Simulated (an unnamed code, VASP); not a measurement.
# One calculation of Sb, two programs

Contents of INCAR:

```
  ALGO = Normal
  EDIFF = 1E-6
  ENCUT = 500
  GGA = PE
  GGA_COMPAT = F
  ISIF = 2
  ISMEAR = 0
  LASPH = T
  LCHARG = F
  LREAL = F
  LWAVE = F
  NBANDS = 12
  NELM = 120
  PREC = Accurate
  SIGMA = 0.1
```

File KPOINTS:

```
k-points
0
Gamma
  6 4 4
```

Contents of POSCAR:

```
Sb
1.0
    3.1735980173      0.0000000000      0.0000000000
    0.0000000000      4.4188014564      0.0000000000
   -0.0395530642      0.0000000000      4.4780919215
Sb
2
Direct
    0.9886110000      0.7500000000      0.7588340000
    0.0113890000      0.2500000000      0.2411660000
```

Input for the unnamed code:

```yaml
crystal:
  lattice:
    - [3.1735980173, 0.0, 0.0]
    - [0.0, 4.4188014564, 0.0]
    - [-0.0395530642, 0.0, 4.4780919215]
  atoms:
    - { symbol: Sb, position: [0.988611, 0.75, 0.758834] }
    - { symbol: Sb, position: [0.011389, 0.25, 0.241166] }
basis:
  ecutwfc: 420
kpoints:
  mp_grid: { grid: [6, 4, 4] }
hamiltonian:
  xc: pbe
scf:
  occupations: { method: gaussian, width: 0.1 }
  max_iter: 64
output:
  forces: true
  stress: true
  eigenvalues: true
```

Alike in both runs: task single point; functional PBE; k mesh 6 × 4 × 4; occupations gaussian, width 0.1 eV; no spin polarisation.

```csv
,VASP,unnamed code
version,VASP 6.6.1,unnamed code
potentials or method,"VASP PAW PBE potentials, release 64 (Sb)","scalar-relativistic, plane waves, PAW"
plane-wave cutoff (eV),500,420
valence electrons in the cell,10,30
```

|  | VASP | unnamed code | unnamed code less VASP |
| --- | --- | --- | --- |
| gap on the k mesh at the Fermi level (eV) | none | none | - |
| pressure (GPa) | -1.8 | -1.8 | +0.03 |
| traceless stress, the component that is largest in VASP (GPa) | -3.79 | -3.79 | +0.005 |
| rms of the force components (eV/Å) | 0.019 | 0.019 | +0.0007 |

Atom by atom the forces differ by 0.004 eV/Å (rms over components). A gap of «none» marks a metal or a gap that the smearing closes. With one functional, cell and mesh, what is left measures potentials, basis and numerics. VASP's potentials hold 10 valence electrons a cell and the unnamed code's 30, so a difference there can come from the potentials and not from the codes.

Spin-orbit coupling is off throughout.

Time and hardware:

|  | unnamed code | VASP |
| --- | --- | --- |
| wall time | 5.2 s | not given |
| run on | 1 thread | 1 core |
| processor | not recorded | Intel Xeon 8259CL |
| launch command | `dft run input.yaml --threads 1 --pin off --max-ram 1331MiB --backend cpu --events-out ev --progress --plain --runs-dir out` | `mpirun -np 1 vasp_std > vasp.out` |

Each run was timed once on a host shared with other jobs, which can slow it. A run may also have computed things that aren't shown. The unnamed code was a development build. These times show the scale of the cost.
